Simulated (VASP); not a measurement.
# Ni3O2 (R-3m) in VASP: electric field gradients with PBEsol

Aim: the electric field gradients of Ni3O2 with PBEsol.

Everything below comes from runs of VASP 6.6.1. Logs are shortened: lines on timing, memory, paths and dates and some standing lists are left out, and cuts for length are marked.

**1. The cell of the first run**

The structure is trigonal, space group R-3m (No. 166). The conventional cell has a = 5.710 Å, b = 5.710 Å, c = 5.759 Å, α = 90.00°, β = 90.00°, γ = 120.00°. Ni (site symmetry 2/m) has 2 O at 1.77 Å within 2.3 Å. O (site symmetry 3m) has 3 Ni at 1.77 Å within 2.3 Å.

**2. Electric field gradients, PBEsol**

INCAR reads:

```
PREC = Accurate
ENCUT = 520
EDIFF = 1E-8
ISMEAR = -1
SIGMA = 0.15
LREAL = False
LASPH = True
NELM = 120
ALGO = Normal
ISIF = 2
LWAVE = False
LCHARG = False
GGA = PS
LEFG = True
NBANDS = 41
GGA_COMPAT = False
```

KPOINTS reads:

```
Automatic mesh
0
Gamma
  12 12 12
```

POSCAR reads:

```
Ni3O2
1.0
    2.8548495375      1.6482481490      1.9196009700
   -2.8548495375      1.6482481490      1.9196009700
    0.0000000000     -3.2964962980      1.9196009700
Ni O
3 2
Direct
    0.5000000000     -0.0000014277      1.0000014277
    1.0000014277      0.5000000000     -0.0000014277
   -0.0000014277      1.0000014277      0.5000000000
    0.2771997559      0.2771997559      0.2771997559
    0.7228002441      0.7228002441      0.7228002441
```

Potentials or basis: VASP PAW PBE potentials, release 64 (Ni_sv_GW, O).

On the command line:

```console
$ cat potpaw_PBE.64/Ni_sv_GW/POTCAR potpaw_PBE.64/O/POTCAR > POTCAR
$ mpirun -np 1 vasp_std > vasp.out
```

OUTCAR:

```text
PREC = Accurate
   ENCUT = 520
   EDIFF = 1E-8
   ISMEAR = -1
   LREAL = False
   LASPH = True
   NELM = 120
   ISIF = 2
   GGA = PS

 ion  position               nearest neighbor table
   1  0.500  1.000  0.000-   4 1.77   5 1.77   3 2.53   2 2.53   3 2.53   2 2.53
   2  0.000  0.500  1.000-   5 1.77   4 1.77   3 2.53   1 2.53   3 2.53   1 2.53
   3  1.000  0.000  0.500-   4 1.77   5 1.77   1 2.53   2 2.53   1 2.53   2 2.53
   4  0.277  0.277  0.277-   1 1.77   2 1.77   3 1.77
   5  0.723  0.723  0.723-   2 1.77   1 1.77   3 1.77

  LATTYP: Found a trigonal (rhomboedric) cell.
 ALAT       =     3.8146763593
 COS(alpha) =    -0.1201625474

  Lattice vectors:

 A1 = (   2.8548495375,   1.6482481490,   1.9196009700)
 A2 = (  -2.8548495375,   1.6482481490,   1.9196009700)
 A3 = (   0.0000000000,  -3.2964962980,   1.9196009700)

Analysis of symmetry for initial positions (statically):
=====================================================================
 Subroutine PRICEL returns:
 Original cell was already a primitive cell.

 Routine SETGRP: Setting up the symmetry group for a
 trigonal (rhombohedral) supercell.

 Subroutine GETGRP returns: Found 12 space group operations
 (whereof 12 operations were pure point group operations)
 out of a pool of 12 trial point group operations.

The static configuration has the point symmetry D_3d.

Analysis of symmetry for dynamics (positions and initial velocities):
=====================================================================
 Subroutine PRICEL returns:
 Original cell was already a primitive cell.

 Routine SETGRP: Setting up the symmetry group for a
 trigonal (rhombohedral) supercell.

 Subroutine GETGRP returns: Found 12 space group operations
 (whereof 12 operations were pure point group operations)
 out of a pool of 12 trial point group operations.

The dynamic configuration has the point symmetry D_3d.

 Subroutine INISYM returns: Found 12 space group operations
 (whereof 12 operations are pure point group operations),
 and found     1 'primitive' translations

----------------------------------------------------------------------------------------
[... 147 lines left out ...]

 val. band max:        5.1302104453   @ k =  -0.2500  -0.3333   0.0833
 cond. band min:       5.1383085420   @ k =  -0.3333   0.4167   0.0833
 fundamental gap:      0.0080980967
 Fermi energy:         5.1377320486

 k-point     1 :       0.0000    0.0000    0.0000
  band No.  band energies     occupation
      1     -97.7296      2.00000
      2     -97.7133      2.00000
      3     -97.7133      2.00000
      4     -58.8499      2.00000
      5     -58.8187      2.00000
      6     -58.8187      2.00000
[... 1045 lines left out ...]
     40      15.2426      0.00000
     41      17.1800      0.00000

 [... further k-points ...]

------------------------ aborting loop because EDIFF is reached ----------------------------------------

  FORCE on cell =-STRESS in cart. coord.  units (eV):
  Direction    XX          YY          ZZ          XY          YZ          ZX
  --------------------------------------------------------------------------------------
  -------------------------------------------------------------------------------------
  Total       -0.6185724     -0.6185724     -0.8033017     -0.0000000      0.0000000     -0.0000000
  in kB      -18.2866057    -18.2866057    -23.7476817     -0.0000000      0.0000000     -0.0000000
  external PRESSURE =     -20.1069644 kB  Pullay stress =       0.0000000 kB

 VOLUME and BASIS-vectors are now :
 -----------------------------------------------------------------------------
  energy-cutoff  :      520.00
  volume of cell :       54.20
      direct lattice vectors                 reciprocal lattice vectors
     2.854849537  1.648248149  1.919600970     0.175140579  0.101117460  0.173647200
    -2.854849537  1.648248149  1.919600970    -0.175140579  0.101117460  0.173647200
     0.000000000 -3.296496298  1.919600970     0.000000000 -0.202234920  0.173647200

 POSITION                                       TOTAL-FORCE (eV/Angst)
 -----------------------------------------------------------------------------------
     -1.42742      2.47237      2.87940         0.000000     -0.000000     -0.000000
     -1.42742     -2.47237      2.87940        -0.000000     -0.000000     -0.000000
      2.85484      0.00000      2.87940        -0.000000      0.000000     -0.000000
      0.00000      0.00000      1.59634         0.000000      0.000000      0.035170
      0.00000      0.00000      4.16246         0.000000     -0.000000     -0.035170
 -----------------------------------------------------------------------------------
    total drift:                                0.000000     -0.000000      0.000000

  FREE ENERGIE OF THE ION-ELECTRON SYSTEM (eV)
  ---------------------------------------------------
  free  energy   TOTEN  =       -34.0242227380 eV

  energy  without entropy=      -33.6800428065  energy(sigma->0) =      -33.85213277

 Electric field gradients (V/A^2)
---------------------------------------------------------------------
 ion       V_xx      V_yy      V_zz      V_xy      V_xz      V_yz
---------------------------------------------------------------------
   1       3.572    -8.050     4.478    10.065     6.774     3.911
   2       3.572    -8.050     4.478   -10.065    -6.774     3.911
   3     -13.861     9.382     4.478    -0.000    -0.000    -7.822
   4      13.297    13.297   -26.593    -0.000    -0.000    -0.000
   5      13.297    13.297   -26.593    -0.000     0.000    -0.000
---------------------------------------------------------------------

 Electric field gradients after diagonalization (V/A^2)
 (convention: |V_zz| > |V_xx| > |V_yy|)
----------------------------------------------------------------------
 ion       V_xx      V_yy      V_zz     asymmetry (V_yy - V_xx)/ V_zz
----------------------------------------------------------------------
   1     -13.861    -1.267    15.128       0.833
   2     -13.861    -1.267    15.128       0.833
   3     -13.861    -1.267    15.128       0.833
   4      13.297    13.297   -26.593       0.000
   5      13.297    13.297   -26.593       0.000
----------------------------------------------------------------------

           NMR quadrupolar parameters

 Cq : quadrupolar parameter    Cq=e*Q*V_zz/h
 eta: asymmetry parameters     (V_yy - V_xx)/ V_zz
 Q  : nuclear electric quadrupole moment in mb (millibarn)
----------------------------------------------------------------------
 ion       Cq(MHz)       eta       Q (mb)
----------------------------------------------------------------------
   1       0.037       0.833       1.000
   2       0.037       0.833       1.000
   3       0.037       0.833       1.000
   4      -0.064       0.000       1.000
   5      -0.064       0.000       1.000
----------------------------------------------------------------------
```

OSZICAR:

```text
N       E                     dE             d eps       ncg     rms          rms(c)
DAV:   1     0.129755646612E+04    0.12976E+04   -0.37612E+04 25165   0.504E+03
DAV:   2     0.101306360938E+03   -0.11963E+04   -0.11584E+04 28444   0.158E+03
DAV:   3    -0.423198310899E+02   -0.14363E+03   -0.13772E+03 30720   0.682E+02
DAV:   4    -0.505838614601E+02   -0.82640E+01   -0.79261E+01 28796   0.158E+02
DAV:   5    -0.512776839067E+02   -0.69382E+00   -0.68485E+00 29658   0.470E+01    0.362E+01
DAV:   6    -0.597537825940E+02   -0.84761E+01   -0.22145E+02 25723   0.727E+02    0.443E+01
DAV:   7    -0.337054212288E+02    0.26048E+02   -0.81548E+01 22496   0.523E+02    0.561E+00
DAV:   8    -0.342503284807E+02   -0.54491E+00   -0.91624E+00 30256   0.528E+01    0.415E+00
DAV:   9    -0.340770374574E+02    0.17329E+00   -0.73723E-01 28012   0.355E+01    0.233E+00
DAV:  10    -0.340565870023E+02    0.20450E-01   -0.10090E-01 28819   0.592E+00    0.179E+00
DAV:  11    -0.340261859398E+02    0.30401E-01   -0.66352E-02 30748   0.465E+00    0.517E-01
DAV:  12    -0.340244951932E+02    0.16907E-02   -0.13850E-02 29500   0.459E+00    0.146E-01
DAV:  13    -0.340242225634E+02    0.27263E-03   -0.11688E-03 30398   0.787E-01    0.405E-02
DAV:  14    -0.340242235557E+02   -0.99230E-06   -0.56609E-05 29636   0.143E-01    0.135E-02
DAV:  15    -0.340242227712E+02    0.78448E-06   -0.75943E-06 30952   0.794E-02    0.272E-03
DAV:  16    -0.340242227397E+02    0.31509E-07   -0.76519E-07 30284   0.344E-02    0.183E-03
DAV:  17    -0.340242227380E+02    0.16971E-08   -0.40446E-08 13943   0.106E-02
   1 F= -.34024223E+02 E0= -.33852133E+02  d E =-.344180E+00
```

Wall time 9.2 min (1 thread of Intel Xeon Platinum 8375C at 2.90GHz (Ice Lake), shared host); peak memory 0.45 GiB.

What came out:

```yaml
Free_energy: -34.0242 eV
Pressure: -2.0 GPa
Largest_force: 0.035 eV/Å
Band_gap_on_the_k_mesh: zero (bands 33 and 34 overlap by 0.89 eV)
Largest_electric_field_gradient_by_atom: Ni +15.1; O -26.6 V/Å²
```

Forces in eV/Å, atoms in the order of the input:
```
Ni   0.000  0.000  0.000
Ni   0.000  0.000  0.000
Ni   0.000  0.000  0.000
O    0.000  0.000  0.035
O    0.000  0.000 -0.035
```

Electric field gradients, principal values (V/Å²):
| atom | least | middle | greatest (by size) |
| --- | --- | --- | --- |
| 1 Ni | -1.267 | -13.861 | 15.128 |
| 2 Ni | -1.267 | -13.861 | 15.128 |
| 3 Ni | -1.267 | -13.861 | 15.128 |
| 4 O | 13.297 | 13.297 | -26.593 |
| 5 O | 13.297 | 13.297 | -26.593 |

Caveat: without QUAD_EFG the Cq values of the log hold for a quadrupole moment of 1 mb, not for the nuclei; the PAW data sets were made with another functional, which shifts forces and pressure a little; the run has no spin polarisation. With open d or f shells a metallic result of PBEsol can be an artefact of self-interaction; +U or a hybrid may open a gap.
